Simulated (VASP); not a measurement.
Crystal: KH2Cl3.

```
K H Cl
1.0
     4.47622    0.00000    0.00000
    -2.23811    3.87652    0.00000
     0.00000    0.00000    8.79269
K H Cl
1 2 3
Direct
  0.66667 0.33333 0.00000
  0.33333 0.66667 0.24782
  0.33333 0.66667 0.75218
  0.66667 0.33333 0.50000
  0.00000 0.00000 0.00000
  0.00000 0.00000 0.50000
```

The cell was generated, and may not be a known phase.

| Item | Value |
| --- | --- |
| Program | VASP 6.6.1 |
| Task | relaxation of cell and atoms |
| Functional | PBE |
| Potentials or basis | VASP PAW PBE potentials, release 64 (K_sv, H, Cl) |
| Cutoff | 500 eV |
| k mesh | 3 × 3 × 2 |
| Occupations | gaussian, width 0.15 eV |
| Spin | no spin polarisation |

At the start: pressure 3.7 GPa; volume 25.43 Å³/atom.

Question: How do energy, volume and symmetry change on relaxing?

Answer: Over 10 steps the energy falls by 124.3 meV/atom and the volume is 23.77 Å³/atom (-6.5 %); space group P-6m2 (No. 187, to 0.1 Å) before and after.

The path:
| step | energy change (eV) | largest force (eV/Å) | pressure (GPa) | volume (Å³) |
| --- | --- | --- | --- | --- |
| 1 | 0.0000 | 0.0686 | 3.69 | 152.57 |
| 2 | -0.4052 | 0.0401 | 0.75 | 165.68 |
| 3 | -0.4781 | 0.0262 | -0.31 | 173.02 |
| 4 | -0.4850 | 0.0217 | -0.63 | 175.77 |
| 5 | -0.4853 | 0.0210 | -0.68 | 176.25 |
| 6 | -0.5151 | 0.0168 | -0.69 | 173.27 |
| 7 | -0.6041 | 0.0040 | -0.67 | 164.34 |
| 8 | -0.7384 | 0.0077 | -0.32 | 146.46 |
| 9 | -0.7371 | 0.0026 | 0.21 | 138.21 |
| 10 | -0.7458 | 0.0043 | -0.12 | 142.60 |

Final structure:
```
CELL_PARAMETERS angstrom
4.87391 0.00000 0.00000
-2.43695 4.22093 0.00000
0.00000 0.00000 6.93182
ATOMIC_POSITIONS crystal
K 0.66667 0.33333 0.00000
H 0.33333 0.66667 0.24529
H 0.33333 0.66667 0.75471
Cl 0.66667 0.33333 0.50000
Cl 0.00000 0.00000 0.00000
Cl 0.00000 0.00000 0.50000
```

Caveat: the k points lie up to 0.50 Å⁻¹ apart in the final cell; a cell axis changed by over 15 % at a fixed basis, so the end point is rough.

Run time: the PBE cell relaxation behind this (6 atoms in its input) needed 4.1 min (wall time) on one MPI rank of Intel Xeon (Emerald Rapids). Launch command: `mpirun -np 1 vasp_std > vasp.out`. The host was shared with other jobs.
